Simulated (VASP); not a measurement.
A run of VASP 6.6.1 is set up as follows.

Contents of INCAR:

```
  PREC = Accurate
  ENCUT = 600
  EDIFF = 1E-6
  ISMEAR = 0
  SIGMA = 0.15
  LREAL = F
  LASPH = T
  NELM = 120
  ALGO = Normal
  ISIF = 2
  LWAVE = F
  LCHARG = T
  GGA = PE
  LELF = T
  LVHAR = T
  NBANDS = 21
  GGA_COMPAT = F
```

KPOINTS

```
Automatic mesh
0
Gamma
  4 4 2
```

File POSCAR:

```
Al3Si2F
1.0
    4.5244130101     -0.0000000035      0.0000000000
   -2.2622065021      3.9182566057      0.0000000000
    0.0000000000      0.0000000000      8.9048064906
Al Si F
3 2 1
Direct
    0.3333333333      0.6666666667      0.5000000000
    0.6666666667      0.3333333333      0.5000000000
    0.0000000000      0.0000000000      0.5000000000
    0.0000000000      0.0000000000      0.2199188086
    0.0000000000      0.0000000000      0.7800811914
    0.0000000000      0.0000000000      0.0000000000
```

Potentials or basis: VASP PAW PBE potentials, release 64 (Al, Si, F).

Command:

```console
$ cat potpaw_PBE.64/Al/POTCAR potpaw_PBE.64/Si/POTCAR potpaw_PBE.64/F/POTCAR > POTCAR
$ mpirun -np 1 vasp_std > vasp.out
```

Problem. Estimate the pressure.

Solution. -0.1 GPa.

Problem. Estimate the band gap on the k mesh.

Solution. Zero (bands 12 and 13 overlap by 0.76 eV).

Caveat: the k points lie up to 0.40 Å⁻¹ apart, too coarse for converged energies and pressures of a metal.

The PBE single point behind this (6 atoms in its input) took 41 s on one MPI rank of Intel Xeon 8481C. The host was shared with other jobs, which can slow a run.
